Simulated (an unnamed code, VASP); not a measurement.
**One calculation of Ca2Al2O, two programs**

The input INCAR:

```
SYSTEM = Ca2Al2O
  ALGO = Normal
  EDIFF = 1E-7
  ENCUT = 520
  GGA = PE
  ISIF = 2
  ISMEAR = 0
  LASPH = .TRUE.
  LCHARG = .FALSE.
  LREAL = .FALSE.
  LWAVE = .FALSE.
  NBANDS = 24
  NELM = 60
  PREC = Accurate
  SIGMA = 0.1
```

KPOINTS

```
k-points
0
G
  4 4 4
  0 0 0
```

Contents of POSCAR:

```
Ca2Al2O
1.0
    4.2097461500      0.0000000000      0.0000000000
    0.0000000000      4.2097461500      0.0000000000
    0.0000000000      0.0000000000      5.6705982400
Ca Al O
2 2 1
Direct
    0.0000000000      0.5000000000      0.5000000000
    0.5000000000      0.0000000000      0.5000000000
    0.5000000000      0.5000000000      0.1990660400
    0.5000000000      0.5000000000      0.8009339600
    0.0000000000      0.0000000000      0.0000000000
```

Input for the unnamed code:

```yaml
crystal:
  lattice:
    - [4.20974615, 0.0, 0.0]
    - [0.0, 4.20974615, 0.0]
    - [0.0, 0.0, 5.67059824]
  atoms:
    - { symbol: Ca, position: [0.0, 0.5, 0.5] }
    - { symbol: Ca, position: [0.5, 0.0, 0.5] }
    - { symbol: Al, position: [0.5, 0.5, 0.19906604] }
    - { symbol: Al, position: [0.5, 0.5, 0.80093396] }
    - { symbol: O, position: [0.0, 0.0, 0.0] }
basis:
  ecutwfc: 420
kpoints:
  mp_grid: { grid: [4, 4, 4] }
hamiltonian:
  xc: pbe
scf:
  occupations: { method: gaussian, width: 0.1 }
  lower_state_search: "off"
output:
  forces: true
  stress: true
  eigenvalues: true
```

Change from the starting cell: species swapped into the LaMg2Si2 type (P4/mmm, No. 123).

Alike in both runs: task single point; functional PBE; k mesh 4 × 4 × 4; occupations gaussian, width 0.1 eV; no spin polarisation.

```csv
,VASP,unnamed code
version,VASP 6.6.1,unnamed code
potentials or method,"VASP PAW PBE potentials, release 64 (Ca_sv, Al, O)","scalar-relativistic, plane waves, PAW"
plane-wave cutoff (eV),520,420
valence electrons in the cell,32,32
```

```tsv
	VASP	unnamed code	unnamed code less VASP
gap on the k mesh at the Fermi level (eV)	none	none	-
pressure (GPa)	17.7	17.7	-0.06
traceless stress, the component that is largest in VASP (GPa)	2.91	2.93	+0.019
rms of the force components (eV/Å)	0.510	0.506	-0.0039
```

Atom by atom the forces differ by 0.004 eV/Å (rms over components). A gap of «none» marks a metal or a gap that the smearing closes. The functional is the same, so the differences come from potentials, cutoffs and numerics.

The k mesh is coarse, so the values compare programs but aren't converged.

Cost of the runs:

|  | unnamed code | VASP |
| --- | --- | --- |
| wall time | 6.7 s | not given |
| run on | 1 thread | 1 core |
| processor | Intel Xeon at 2.5 GHz (Skylake/Cascade Lake) | Intel Xeon Platinum 8259CL (Skylake/Cascade Lake) |
| launch command | `dft run input.yaml --threads 1 --pin off --max-ram 2560MiB --backend cpu --events-out ev --progress --plain --runs-dir out` | `mpirun -np 1 vasp_std > vasp.out` |

Each time is that of a single run on a host shared with other jobs, which can slow it. A time includes anything else that the run computed. The unnamed code was a development build.
